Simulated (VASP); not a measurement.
# Cr (Fm-3m) in VASP: further runs

The runs below take Cr through single point, with PBEsol.

Everything below comes from runs of VASP 6.6.1. Logs are shortened: lines on timing, memory, paths and dates and some standing lists are left out, and cuts for length are marked.

**1. The cell of the first run**

Symmetry: Fm-3m, No. 225, cubic system. Conventional cell: a = 3.587 Å, b = 3.587 Å, c = 3.587 Å, α = 90.00°, β = 90.00°, γ = 90.00°. Cr (site symmetry m-3m) has 12 Cr at 2.54 Å within 3.3 Å.

**2. Single point, PBEsol, collinear spin, ferromagnetic start**

INCAR

```
SYSTEM = Cr
  ALGO = Normal
  EDIFF = 1E-6
  ENCUT = 520
  GGA = PS
  ISIF = 2
  ISMEAR = 0
  ISPIN = 2
  LASPH = .True.
  LCHARG = .True.
  LELF = .True.
  LMAXMIX = 4
  LORBIT = 11
  LREAL = .False.
  LVHAR = .True.
  LWAVE = .False.
  MAGMOM = 4.13
  NBANDS = 16
  NELM = 150
  PREC = Accurate
  SIGMA = 0.1
```

KPOINTS

```
k-points
0
Gamma
  8 8 8
  0 0 0
```

POSCAR

```
Cr
1.0
    0.0000000000      1.7935461998      1.7935461998
    1.7935461998      0.0000000000      1.7935461998
    1.7935461998      1.7935461998      0.0000000000
Cr
1
Direct
    0.0000000000      0.0000000000      0.0000000000
```

Potentials or basis: VASP PAW PBE potentials, release 64 (Cr_pv).

Command:

```bash
$ cat potpaw_PBE.64/Cr_pv/POTCAR > POTCAR
$ mpirun -np 1 vasp_std > vasp.out
```

OUTCAR:

```text
SYSTEM = Cr
   EDIFF = 1E-6
   ENCUT = 520
   GGA = PS
   ISIF = 2
   ISMEAR = 0
   ISPIN = 2
   LASPH = .True.
   LORBIT = 11
   LREAL = .False.
   NELM = 150
   PREC = Accurate

 ion  position               nearest neighbor table
   1  0.000  0.000  0.000-

  LATTYP: Found a face centered cubic cell.
 ALAT       =     3.5870923996

  Lattice vectors:

 A1 = (   0.0000000000,   1.7935461998,   1.7935461998)
 A2 = (   1.7935461998,   0.0000000000,   1.7935461998)
 A3 = (   1.7935461998,   1.7935461998,   0.0000000000)

Analysis of symmetry for initial positions (statically):
=====================================================================
 Subroutine PRICEL returns:
 Original cell was already a primitive cell.

 Routine SETGRP: Setting up the symmetry group for a
 face centered cubic supercell.

 Subroutine GETGRP returns: Found 48 space group operations
[... 9 lines left out ...]

 Routine SETGRP: Setting up the symmetry group for a
 face centered cubic supercell.

 Subroutine GETGRP returns: Found 48 space group operations
 (whereof 48 operations were pure point group operations)
 out of a pool of 48 trial point group operations.

The dynamic configuration has the point symmetry O_h .

Analysis of structural, dynamic, and magnetic symmetry:
=====================================================================
 Subroutine PRICEL returns:
 Original cell was already a primitive cell.

 Routine SETGRP: Setting up the symmetry group for a
 face centered cubic supercell.

 Subroutine GETGRP returns: Found 48 space group operations
 (whereof 48 operations were pure point group operations)
 out of a pool of 48 trial point group operations.

The overall configuration has the point symmetry O_h .

 Subroutine INISYM returns: Found 48 space group operations
[... 5 lines left out ...]
                                     Primitive cell

  volume of cell :      11.5390

  direct lattice vectors                    reciprocal lattice vectors
     0.000000000  1.793546200  1.793546200    -0.278777318  0.278777318  0.278777318
     1.793546200  0.000000000  1.793546200     0.278777318 -0.278777318  0.278777318
     1.793546200  1.793546200  0.000000000     0.278777318  0.278777318 -0.278777318

  length of vectors
     2.536457360  2.536457360  2.536457360     0.482856479  0.482856479  0.482856479

  position of ions in fractional coordinates (direct lattice)
     0.000000000  0.000000000  0.000000000

  ion indices of the primitive-cell ions
   primitive index   ion index
                 1           1

----------------------------------------------------------------------------------------

 KPOINTS: k-points

Automatic generation of k-mesh.
 Grid dimensions read from file:
 generate k-points for:    8    8    8

 Generating k-lattice:

  Cartesian coordinates                     Fractional coordinates (reciprocal lattice)
    -0.034847165  0.034847165  0.034847165     0.125000000  0.000000000  0.000000000
     0.034847165 -0.034847165  0.034847165     0.000000000  0.125000000  0.000000000
     0.034847165  0.034847165 -0.034847165     0.000000000  0.000000000  0.125000000

  Length of vectors
     0.060357060  0.060357060  0.060357060

  Shift w.r.t. Gamma in fractional coordinates (k-lattice)
     0.000000000  0.000000000  0.000000000

 Subroutine IBZKPT returns following result:
 ===========================================

 Found     29 irreducible k-points:

 Following reciprocal coordinates:
            Coordinates               Weight
  0.000000  0.000000  0.000000      1.000000
  0.125000  0.000000  0.000000      8.000000
  0.250000  0.000000  0.000000      8.000000
  0.375000  0.000000  0.000000      8.000000
  0.500000  0.000000  0.000000      4.000000
  0.125000  0.125000  0.000000      6.000000
[... 16 lines left out ...]
  0.500000  0.250000  0.125000     48.000000
 -0.375000  0.250000  0.125000     24.000000
 [... further k-points ...]
   k-points           NKPTS =     29   k-points in BZ     NKDIM =     29   number of bands    NBANDS=     16
   number of dos      NEDOS =    301   number of ions     NIONS =      1
   total plane-waves  NPLWV =   8000
   dimension x,y,z NGX =    20 NGY =   20 NGZ =   20
   dimension x,y,z NGXF=    40 NGYF=   40 NGZF=   40
   ions per type =               1
   NGX,Y,Z   is equivalent  to a cutoff of  13.11, 13.11, 13.11 a.u.
   NGXF,Y,Z  is equivalent  to a cutoff of  26.22, 26.22, 26.22 a.u.
 SYSTEM =  Cr
   PREC   = accura    normal or accurate (medium, high low for compatibility)
   ISTART =      0    job   : 0-new  1-cont  2-samecut
   ICHARG =      2    charge: 1-file 2-atom 10-const
   ISPIN  =      2    spin polarized calculation?
   LNONCOLLINEAR =      F non collinear calculations
   LSORBIT =      F    spin-orbit coupling
   LASPH  =      T    aspherical Exc in radial PAW
   ENCUT  =  520.0 eV  38.22 Ry    6.18 a.u.   4.72  4.72  4.72*2*pi/ulx,y,z
   NELM   =    150;   NELMIN=  2; NELMDL= -5     # of ELM steps
   EDIFF  = 0.1E-05   stopping-criterion for ELM
   LREAL  =      F    real-space projection
   EDIFFG = 0.1E-04   stopping-criterion for IOM
   NSW    =      0    number of steps for IOM
   IBRION =     -1    ionic relax: 0-MD 1-quasi-New 2-CG
   NFREE  =      0    steps in history (QN), initial steepest desc. (CG)
   ISIF   =      2    stress and relaxation
   ISYM   =      2    0-nonsym 1-usesym 2-fastsym
   POTIM  = 0.5000    time-step for ionic-motion
   TEBEG  =    0.0;   TEEND  =   0.0 temperature during run
   PSTRESS=    0.0 pullay stress
   NELECT =      12.0000    total number of electrons
   NUPDOWN=      -1.0000    fix difference up-down
   EMIN   =  10.00;   EMAX   =-10.00  energy-range for DOS
   EFERMI =   0.00;   METHOD = LEGACY
   ISMEAR =     0;   SIGMA  =   0.10  broadening in eV -4-tet -1-fermi 0-gaus
   EFERMI_NEDOS =   21; number of points for ismear=-14 and -15
   IALGO  =     38    algorithm
   IMIX   =      4    mixing-type and parameters
     AMIX     =   0.40;   BMIX     =  1.00
     AMIX_MAG =   1.60;   BMIX_MAG =  1.00
  volume/ion in A,a.u.               =      11.54        77.87
  Fermi-wavevector in a.u.,A,eV,Ry     =   1.658617  3.134331 37.429751  2.751009
  Thomas-Fermi vector in A             =   2.746167
   LORBIT       =     11    0 simple, 1 ext, 2 COOP (PROOUT), +10 PAW based schemes
   GGA     = PS    functional components
   LHFCALC =     F    Hartree Fock is set to
   AEXX    =    0.0000 exact exchange contribution
   IVDW    =     0    specifies the selected vdW correction
   LEPSILON=     F    determine dielectric tensor
   LRPA    =     F    only Hartree local field effects (RPA)
 spin polarized calculation
 Gauss-broadening in eV      SIGMA  =   0.10
  energy-cutoff  :      520.00
  volume of cell :       11.54
 maximum number of plane-waves:       331
   NGX =  9   NGY =  9   NGZ =  9

 number of electron      12.0000007 magnetization       0.0011080

 Free energy of the ion-electron system (eV)
  ---------------------------------------------------
  ext. energy  EPLUGINS =         0.00000000
  ---------------------------------------------------
  free energy    TOTEN  =        -9.83210142 eV

  energy without entropy =       -9.82126126  energy(sigma->0) =       -9.82668134

 E-fermi :  10.4605     XC(G=0): -13.8332

 val. band max:       10.4513619916   @ k =   0.1250   0.1250   0.0000
 cond. band min:      10.5876450873   @ k =   0.3750   0.1250   0.0000
 fundamental gap:      0.1362830957
 Fermi energy:        10.4605146430

 spin component 1

 k-point     1 :       0.0000    0.0000    0.0000
  band No.  band energies     occupation
      1     -31.6547      1.00000
      2     -31.6547      1.00000
      3     -31.6547      1.00000
      4       2.9569      1.00000
      5      10.0855      1.00000
      6      10.0855      1.00000
[... 8 lines left out ...]
     15      41.4505      0.00000
     16      42.2216      0.00000

 k-point     2 :       0.1250    0.0000    0.0000
  band No.  band energies     occupation
      1     -31.7962      1.00000
      2     -31.6723      1.00000
      3     -31.6723      1.00000
      4       3.5919      1.00000
      5       9.8020      1.00000
      6      10.2755      0.99555
[... 8 lines left out ...]
     15      40.9859      0.00000
     16      42.0388      0.00000
[... 387 lines left out ...]
      5       8.6945      1.00000
      6       9.4053      1.00000
[... 8 lines left out ...]
     15      39.6251      0.00000
     16      44.9310      0.00000

 k-point    24 :      -0.3750    0.2500    0.1250
  band No.  band energies     occupation
      1     -32.4553      1.00000
      2     -32.0176      1.00000
      3     -31.8507      1.00000
      4       7.6834      1.00000
      5       8.5502      1.00000
      6       9.7802      1.00000
[... 8 lines left out ...]
     15      40.0789      0.00000
     16      45.2990      0.00000

 [... further k-points ...]

 spin component 2

 k-point     1 :       0.0000    0.0000    0.0000
  band No.  band energies     occupation
      1     -31.6537      1.00000
      2     -31.6537      1.00000
      3     -31.6537      1.00000
      4       2.9573      1.00000
      5      10.0865      1.00000
      6      10.0865      1.00000
[... 8 lines left out ...]
     15      41.4509      0.00000
     16      42.2223      0.00000

 k-point     2 :       0.1250    0.0000    0.0000
  band No.  band energies     occupation
      1     -31.7952      1.00000
      2     -31.6713      1.00000
      3     -31.6713      1.00000
      4       3.5924      1.00000
      5       9.8030      1.00000
      6      10.2765      0.99537
[... 8 lines left out ...]
     15      40.9864      0.00000
     16      42.0394      0.00000
[... 387 lines left out ...]
      5       8.6952      1.00000
      6       9.4061      1.00000
[... 8 lines left out ...]
     15      39.6256      0.00000
     16      44.9315      0.00000

 k-point    24 :      -0.3750    0.2500    0.1250
  band No.  band energies     occupation
      1     -32.4543      1.00000
      2     -32.0166      1.00000
      3     -31.8497      1.00000
      4       7.6842      1.00000
      5       8.5509      1.00000
      6       9.7811      1.00000
[... 8 lines left out ...]
     15      40.0794      0.00000
     16      45.2995      0.00000

 [... further k-points ...]
[... 5 lines left out ...]
  --------------------------------------------------------------------------------------
  -------------------------------------------------------------------------------------
  Total       -0.0739656     -0.0739656     -0.0739656     -0.0000000      0.0000000      0.0000000
  in kB      -10.2700472    -10.2700472    -10.2700472     -0.0000000      0.0000000      0.0000000
  external PRESSURE =     -10.2700472 kB  Pullay stress =       0.0000000 kB

 VOLUME and BASIS-vectors are now :
 -----------------------------------------------------------------------------
  energy-cutoff  :      520.00
  volume of cell :       11.54
      direct lattice vectors                 reciprocal lattice vectors
     0.000000000  1.793546200  1.793546200    -0.278777318  0.278777318  0.278777318
     1.793546200  0.000000000  1.793546200     0.278777318 -0.278777318  0.278777318
     1.793546200  1.793546200  0.000000000     0.278777318  0.278777318 -0.278777318

 POSITION                                       TOTAL-FORCE (eV/Angst)
 -----------------------------------------------------------------------------------
      0.00000      0.00000      0.00000         0.000000      0.000000      0.000000
 -----------------------------------------------------------------------------------
    total drift:                                0.000000     -0.000000      0.000000

  FREE ENERGIE OF THE ION-ELECTRON SYSTEM (eV)
  ---------------------------------------------------
  free  energy   TOTEN  =        -9.8321014180 eV

  energy  without entropy=       -9.8212612584  energy(sigma->0) =       -9.82668134

 total charge

# of ion       s       p       d       tot
------------------------------------------
    1        0.446   6.407   4.210  11.063

 magnetization (x)

# of ion       s       p       d       tot
------------------------------------------
    1       -0.000   0.000   0.001   0.001
```

Run time: 7.1 s. Hardware: 1 thread of Intel Xeon 6975P-C (Granite Rapids), shared host; peak memory 0.13 GiB.

Results:

- Free energy: -9.8321 eV
- Pressure: -1.0 GPa
- Band gap on the k mesh: zero (filled and empty bands overlap)
- Net moment: 0.00 μB per cell
- Valence electrons inside the program's atomic spheres: Cr 11.06

Levels at points of the mesh, in eV from the Fermi level:
Spin up:
```csv
k point,band 2,band 3,band 4,band 5,band 6,band 7,band 8,band 9,band 10,band 11
"(0.00, 0.00, 0.00)",-42.12,-42.12,-7.50,-0.38,-0.38,-0.38,1.43,1.43,7.55,20.12
"(0.50, 0.00, 0.00)",-42.23,-42.23,-3.94,-0.52,-0.52,1.00,2.70,2.70,7.55,9.79
"(0.50, 0.50, 0.00)",-42.44,-42.44,-4.20,-3.32,2.65,3.04,3.04,3.95,7.55,12.82
```
Spin down:
| k point | band 3 | band 4 | band 5 | band 6 | band 7 | band 8 | band 9 | band 10 |
| --- | --- | --- | --- | --- | --- | --- | --- | --- |
| (0.00, 0.00, 0.00) | -42.11 | -7.50 | -0.37 | -0.37 | -0.37 | 1.43 | 1.43 | 7.55 |
| (0.50, 0.00, 0.00) | -42.23 | -3.94 | -0.52 | -0.52 | 1.00 | 2.70 | 2.70 | 7.55 |
| (0.50, 0.50, 0.00) | -42.44 | -4.20 | -3.32 | 2.65 | 3.04 | 3.04 | 3.95 | 7.55 |

Caveat: the k points lie up to 0.38 Å⁻¹ apart; the starting moments collapsed, and a magnetic state may lie lower; the PAW data sets were made with another functional, which shifts forces and pressure a little.

**3. Single point, PBEsol, collinear spin, ferromagnetic start**

This run uses another cell than the first one, of 21.39 Å³/atom, 1.854 times its volume.

INCAR

```
SYSTEM = Cr
PREC = Accurate ; ENCUT = 520
EDIFF = 1E-7 ; ISMEAR = 0
SIGMA = 0.1 ; LREAL = .FALSE.
LASPH = .TRUE. ; NELM = 150
ALGO = Normal ; ISIF = 2
LWAVE = .FALSE. ; LCHARG = .TRUE.
ISPIN = 2 ; MAGMOM = 3
LORBIT = 11 ; LMAXMIX = 4
GGA = PS ; LELF = .TRUE.
LVHAR = .TRUE. ; NBANDS = 16
```

KPOINTS

```
Automatic mesh
0
G
  8 8 8
  0 0 0
```

POSCAR

```
Cr
1.0
    0.0000000000      2.2033871507      2.2033871507
    2.2033871507      0.0000000000      2.2033871507
    2.2033871507      2.2033871507      0.0000000000
Cr
1
Direct
    0.0000000000      0.0000000000      0.0000000000
```

Potentials or basis: VASP PAW PBE potentials, release 64 (Cr_pv).

Command:

```bash
$ cat potpaw_PBE.64/Cr_pv/POTCAR > POTCAR
$ mpirun -np 1 vasp_std > vasp.out
```

Wall time 9.8 s (1 thread of Intel Xeon 6975P-C (Granite Rapids), shared host); peak memory 0.15 GiB.

It converged, with:

* Free energy: -8.1775 eV
* Pressure: -13.1 GPa
* Net moment: 4.05 μB per cell
* Site moments: Cr +3.60 μB
* Valence electrons inside the program's atomic spheres: Cr 10.41

Levels at points of the mesh, in eV from the Fermi level:
Spin up:
```
           k point  band 4  band 5  band 6  band 7  band 8  band 9  band 10  band 11  band 12  band 13
(0.00, 0.00, 0.00)   -6.56   -1.28   -1.28   -1.28   -0.53   -0.53     6.07    14.66    16.97    16.97
(0.50, 0.00, 0.00)   -3.30   -1.32   -1.32   -0.70    0.01    0.01     3.24     6.07    13.94    14.79
(0.50, 0.50, 0.00)   -2.98   -2.56   -0.01    0.15    0.15    0.89     5.46     6.07     8.72     8.72
```
Spin down:
| k point | band 1 | band 2 | band 3 | band 4 | band 5 | band 6 | band 7 | band 8 |
| --- | --- | --- | --- | --- | --- | --- | --- | --- |
| (0.00, 0.00, 0.00) | -40.16 | -40.16 | -40.16 | -5.20 | 1.90 | 1.90 | 1.90 | 2.87 |
| (0.50, 0.00, 0.00) | -40.29 | -40.18 | -40.18 | -1.06 | 0.48 | 1.83 | 1.83 | 3.47 |
| (0.50, 0.50, 0.00) | -40.28 | -40.21 | -40.21 | -0.67 | 0.25 | 2.31 | 3.47 | 3.61 |

Caveat: the PAW data sets were made with another functional, which shifts forces and pressure a little.

**4. Single point, PBEsol**

This run uses another cell than the first one, of 11.45 Å³/atom, 0.993 times its volume.

INCAR

```
SYSTEM = Cr
PREC = Accurate
ENCUT = 520
EDIFF = 1E-6
ISMEAR = 0
SIGMA = 0.1
LREAL = .False.
LASPH = .True.
NELM = 80
ALGO = Normal
ISIF = 2
LWAVE = .False.
LCHARG = .False.
GGA = PS
NBANDS = 12
```

KPOINTS

```
Automatic mesh
0
Gamma
  20 20 20
  0 0 0
```

POSCAR

```
Cr
1.0
    0.0000000000      1.7890692477      1.7890692477
    1.7890692477      0.0000000000      1.7890692477
    1.7890692477      1.7890692477      0.0000000000
Cr
1
Direct
    0.0000000000      0.0000000000      0.0000000000
```

Command:

```bash
$ cat potpaw_PBE.64/Cr_pv/POTCAR > POTCAR
$ mpirun -np 1 vasp_std > vasp.out
```

It took 12 s on 1 thread of Intel Xeon 6975P-C (Granite Rapids), shared host; peak memory 0.15 GiB.

Results (log left out):

- Free energy: -9.8380 eV
- Pressure: -0.5 GPa
- Band gap on the k mesh: zero (band 6 reaches 13.31 eV, above the bottom of band 7 at 10.23 eV)

Levels at points of the mesh, in eV from the Fermi level:
```tsv
k point	band 2	band 3	band 4	band 5	band 6	band 7	band 8	band 9	band 10	band 11
(0.00, 0.00, 0.00)	-42.14	-42.14	-7.64	-0.44	-0.44	-0.44	1.39	1.39	7.56	20.05
(0.50, 0.00, 0.00)	-42.26	-42.26	-4.05	-0.59	-0.59	0.92	2.68	2.68	7.56	9.81
(0.50, 0.50, 0.00)	-42.48	-42.48	-4.32	-3.43	2.63	3.03	3.03	3.88	7.56	12.84
```

Caveat: the PAW data sets were made with another functional, which shifts forces and pressure a little; the run has no spin polarisation. Spin polarisation is off, so any magnetic state and its effect on volume and gap are missing.
